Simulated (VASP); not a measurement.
Set up this calculation in VASP 6.6.1, as the native input.

```
Task                   : relaxation of cell and atoms
Functional             : PBEsol
Potentials or basis    : VASP PAW PBE potentials, release 64 (Ti_sv)
Cutoff                 : 500 eV
k mesh                 : 5 × 5 × 5
Occupations            : methfessel-paxton, width 0.1 eV
Spin                   : no spin polarisation
Target pressure        : 5 GPa
Dipole correction      : no
Further INCAR settings : ALGO = Normal; EDIFF = 1e-07; IBRION = 2; EDIFFG = -0.01; NSW = 80; ISIF = 3
```

The structure of Ti lies in POSCAR:

```
Ti
1.0
    0.0000000000      2.8400000000      2.8400000000
    2.8400000000      0.0000000000      2.8400000000
    2.8400000000      2.8400000000      0.0000000000
Ti
2
Direct
    0.0000000000      0.0000000000      0.0000000000
    0.2500000000      0.2500000000      0.2500000000
```

This isn't the form of Ti at room conditions, which is hcp.

These files were run (other wordings do the same):

INCAR

```
SYSTEM = Ti
  PREC = Accurate
  ENCUT = 500
  EDIFF = 1E-7
  ISMEAR = 1
  SIGMA = 0.1
  LREAL = .False.
  LASPH = .True.
  NELM = 120
  ALGO = Normal
  ISIF = 3
  LWAVE = .False.
  LCHARG = .False.
  GGA = PS
  IBRION = 2
  NSW = 80
  EDIFFG = -0.01
  PSTRESS = 50.0
  GGA_COMPAT = .False.
  NELMIN = 4
```

KPOINTS

```
regular mesh
0
Gamma
  5 5 5
  0 0 0
```

Potentials or basis: VASP PAW PBE potentials, release 64 (Ti_sv).

Command:

```bash
$ cat potpaw_PBE.64/Ti_sv/POTCAR > POTCAR
$ mpirun -np 1 vasp_std > vasp.out
```

Results of the run:

```
Relaxed volume                                             : 17.61 Å³/atom
Relaxed cell                                               : a = 3.680 Å, b = 3.680 Å, c = 3.680 Å, α = 60.00°, β = 60.00°, γ = 60.00°
Space group after relaxing (to 0.1 Å)                      : Fd-3m (No. 227)
Energy change on relaxing (the run minimises the enthalpy) : +37.6 meV/atom
Ionic steps                                                : 7
Pressure after relaxing                                    : 5.0 GPa
Band gap on the k mesh                                     : zero (bands 12 and 13 overlap by 0.52 eV)
```

Caveat: the k points lie up to 0.42 Å⁻¹ apart in the final cell, too coarse for converged energies and pressures of a metal; the cell is relaxed towards a set pressure, so the run minimises the enthalpy, not the energy; the volume moved by over 15 % at a fixed basis, so the end points are rough; the PAW data sets were made with another functional, which shifts forces and pressure a little.

It took 72 s on 1 thread of Intel Xeon 8481C (shared host), peak memory 0.17 GiB.
